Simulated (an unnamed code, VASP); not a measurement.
**One calculation of Al2Cu, two programs**

```
CELL_PARAMETERS angstrom
-2.02736 2.20475 2.86699
2.02736 -2.20475 2.86699
2.02736 2.20475 -2.86699
ATOMIC_POSITIONS crystal
Al 0.75000 0.25000 0.50000
Al 0.25000 0.75000 0.50000
Cu 0.50000 0.50000 0.00000
```

Change from the starting cell: strain +0.0875 x Voigt [0, 1, 0, 0, 0, 0], atoms carried along.

Alike in both runs: task single point; functional r2SCAN; k mesh 16 × 16 × 16; occupations gaussian, width 0.15 eV; no spin polarisation.

```csv
,VASP,unnamed code
version,VASP 6.6.1,unnamed code
potentials or method,"VASP PAW PBE potentials, release 64 (Al, Cu)","scalar-relativistic, plane waves, PAW"
plane-wave cutoff (eV),520,500
valence electrons in the cell,17,25
```

VASP gave:

```
gap on the k mesh at the Fermi level (eV)                     : none
pressure (GPa)                                                : -6.8
traceless stress, the component that is largest in VASP (GPa) : -7.55
rms of the force components (eV/Å)                            : 0.116
```

**Question.** Estimate the unnamed code's values.

**Answer.** gap on the k mesh at the Fermi level (eV): none; pressure (GPa): -6.7; traceless stress, the component that is largest in VASP (GPa): -7.62; rms of the force components (eV/Å): 0.115.

VASP's potentials were made for PBE, not for r2SCAN. Atom by atom the forces differ by 0.001 eV/Å (rms over components). A gap of «none» marks a metal or a gap that the smearing closes. VASP's potentials hold 17 valence electrons a cell and the unnamed code's 25, so a difference there can come from the potentials and not from the codes.

Run times:

|  | VASP | unnamed code |
| --- | --- | --- |
| wall time | not given | 49 s |
| run on | 1 core | 1 thread |
| processor | Intel Xeon 6975P-C (Granite Rapids) | Intel Xeon at 2.7 GHz |
| launch command | `mpirun -np 1 vasp_std > vasp.out` | `dft run input.yaml --threads 1 --pin off --max-ram 2560MiB --backend cpu --events-out ev --progress --plain --runs-dir out` |

Each time is that of a single run on a shared host, so it is rough. A run may also have computed things that aren't shown. The unnamed code was a development build. These times show the scale of the cost.
